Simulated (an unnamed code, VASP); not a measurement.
Nb: VASP beside the unnamed code

The input INCAR:

```
SYSTEM = Nb
PREC = Accurate ; ENCUT = 520
EDIFF = 1E-7 ; ISMEAR = 0
SIGMA = 0.15 ; LREAL = .False.
LASPH = .True. ; NELM = 150
ALGO = Normal ; ISIF = 2
LWAVE = .False. ; LCHARG = .False.
LNONCOLLINEAR = .True. ; MAGMOM = 0.5 0 0
LORBIT = 11 ; LMAXMIX = 4
GGA = B5 ; ALDAX = 1.0
AGGAX = 1.0 ; AGGAC = 1.0
ALDAC = 0.0 ; IVDW = 13
VDW_S6 = 1.0 ; VDW_S8 = 2.34076671
VDW_A1 = 0.44488865 ; VDW_A2 = 4.0933009
NBANDS = 24
```

KPOINTS

```
regular mesh
0
Gamma
  8 8 8
  0 0 0
```

The input POSCAR:

```
Nb
1.0
   -0.0601360000      2.1037490000      2.0778320000
    2.1432160000     -0.0445140000      2.0622110000
    2.1185720000      2.0634840000     -0.0198700000
Nb
1
Direct
    0.0000000000      0.0000000000      0.0000000000
```

Contents of input.yaml:

```yaml
crystal:
  lattice:
    - [-0.060136, 2.103749, 2.077832]
    - [2.143216, -0.044514, 2.062211]
    - [2.118572, 2.063484, -0.01987]
  atoms:
    - { symbol: Nb, position: [0.0, 0.0, 0.0], spin: 0.5, spin_axis: [0.5, 0.0, 0.0] }
hamiltonian:
  xc: blyp
  pseudopotentials: { kind: paw }
  dispersion: d4
magnetization:
  noncollinear: true
  spin_orbit: false
kpoints:
  mp_grid: { grid: [8, 8, 8] }
scf:
  occupations: { method: gaussian, width: 0.15 }
  n_extra_bands: 6
output:
  forces: true
  stress: true
  eigenvalues: true
  dos: { projected: false, de: 0.05, nscf_kmesh: { grid: [12, 12, 12] } }
```

Change from the starting cell: cell strained at random at fixed volume.

Alike in both runs: functional BLYP; dispersion D4; k mesh 8 × 8 × 8; occupations gaussian, width 0.15 eV; non-collinear spin.

```csv
,VASP,unnamed code
version,VASP 6.6.1,unnamed code
potentials or method,"VASP PAW PBE potentials, release 64 (Nb_sv)",unnamed-code PAW
plane-wave cutoff (eV),520,420
valence electrons in the cell,13,13
task,single point,density of states
```

```tsv
	VASP	unnamed code	unnamed code less VASP
gap on the k mesh at the Fermi level (eV)	none	none	-
pressure (GPa)	-1.3	-1.3	+0.06
traceless stress, the component that is largest in VASP (GPa)	5.04	5.04	0.000
net moment per atom (μB)	0.00	0.00	0.000
```

VASP's potentials were made for PBE, not for BLYP. A gap of «none» marks a metal or a gap that the smearing closes.

Run times:

- unnamed code: 64 s of wall time on 1 thread of an Arm Neoverse V1, started by `dft run input.yaml --threads 1 --pin off --max-ram 2560MiB --backend cpu --events-out ev --progress --plain --runs-dir out`.

Each time is that of a single run on a shared host, so it is rough. A time includes anything else that the run computed. The unnamed code was a development build. These times show the scale of the cost.
